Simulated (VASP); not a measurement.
Write the native input for VASP 6.6.1 that does the following.

```
Task                   : relaxation of cell and atoms
Functional             : PBE
Potentials or basis    : VASP PAW PBE potentials, release 64 (Al, As)
Cutoff                 : 500 eV
k mesh                 : 4 × 4 × 4
Occupations            : gaussian, width 0.2 eV
Spin                   : no spin polarisation
Dipole correction      : no
Further INCAR settings : ALGO = Normal; EDIFF = 1e-07; IBRION = 2; EDIFFG = -0.08; NSW = 36; ISIF = 3
```

The structure of Al5As lies in POSCAR:

```
Al5As
1.0
   -2.7483063000      2.7483063000      3.7706873300
    2.7483063000     -2.7483063000      3.7706873300
    2.7483063000      2.7483063000     -3.7706873300
Al As
5 1
Direct
    0.5000000000      0.5000000000      0.5000000000
    0.0000000000      0.0000000000      0.5000000000
    0.5000000000      0.0000000000      0.0000000000
    0.0000000000      0.5000000000      0.0000000000
    0.5000000000      0.5000000000      0.0000000000
    0.0000000000      0.0000000000      0.0000000000
```

The cell was generated, and may not be a known phase.

These files were run (other wordings do the same):

INCAR

```
SYSTEM = Al5As
PREC = Accurate
ENCUT = 500
EDIFF = 1E-7
ISMEAR = 0
SIGMA = 0.2
LREAL = .False.
LASPH = .True.
NELM = 120
ALGO = Normal
ISIF = 3
LWAVE = .False.
LCHARG = .False.
GGA = PE
IBRION = 2
NSW = 36
EDIFFG = -0.08
GGA_COMPAT = .False.
NELMIN = 4
```

KPOINTS

```
Automatic mesh
0
Gamma
  4 4 4
  0 0 0
```

Potentials or basis: VASP PAW PBE potentials, release 64 (Al, As).

The run is started by

```console
$ cat potpaw_PBE.64/Al/POTCAR potpaw_PBE.64/As/POTCAR > POTCAR
$ mpirun -np 1 vasp_std > vasp.out
```

It gave:

```json
{
  "Relaxed volume": "19.86 Å³/atom",
  "Relaxed cell": "a = 5.504 Å, b = 5.504 Å, c = 5.504 Å, α = 119.30°, β = 119.30°, γ = 91.22°",
  "Space group after relaxing (to 0.1 Å)": "I4/mmm (No. 139)",
  "Energy gained by relaxing": "5.9 meV/atom",
  "Ionic steps": "2",
  "Pressure after relaxing": "-0.5 GPa",
  "Band gap on the k mesh": "zero (bands 10 and 11 overlap by 2.11 eV)"
}
```

Wall time 48 s on 1 thread of Intel Xeon 8481C, with other jobs on the host, peak memory 0.24 GiB.
